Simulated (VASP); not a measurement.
A run of VASP 6.6.1 is set up as follows.

Contents of INCAR:

```
PREC     = Accurate       # precision mode
ENCUT    = 500            # plane-wave cutoff, eV
EDIFF    = 1E-6           # SCF threshold, eV
ISMEAR   = 0              # smearing method
SIGMA    = 0.01           # smearing width, eV
LREAL    = False          # projectors in reciprocal space
LASPH    = True           # aspherical terms in the spheres
NELM     = 120            # most SCF steps
ALGO     = Normal         # electronic algorithm
ISIF     = 2              # what is computed and relaxed
LWAVE    = False          # write WAVECAR
LCHARG   = True           # write CHGCAR
GGA      = PE             # functional
LELF     = True           # ELF
LVHAR    = True         
NBANDS   = 11             # bands
GGA_COMPAT= False
```

File KPOINTS:

```
Automatic mesh
0
Gamma
  18 18 18
```

The input POSCAR:

```
BAs
1.0
    0.0000000000      2.3918676041      2.3918676041
    2.3918676041      0.0000000000      2.3918676041
    2.3918676041      2.3918676041      0.0000000000
B As
1 1
Direct
    0.0000000000      0.0000000000      0.0000000000
    0.2500000000      0.2500000000      0.2500000000
```

Potentials or basis: VASP PAW PBE potentials, release 64 (B, As).

Launch:

```bash
$ cat potpaw_PBE.64/B/POTCAR potpaw_PBE.64/As/POTCAR > POTCAR
$ mpirun -np 1 vasp_std > vasp.out
```

Question: What does it give for the band gap on the k mesh?

Answer: 1.18 eV (least direct gap 3.27 eV).

Question: Predict the pressure.

Answer: 2.8 GPa.

A k mesh can miss the band edges.

The PBE single point behind this (2 atoms in its input) needed 33 s (wall time) on one MPI rank of Intel Xeon (Emerald Rapids). The host was shared, so the time is rough.
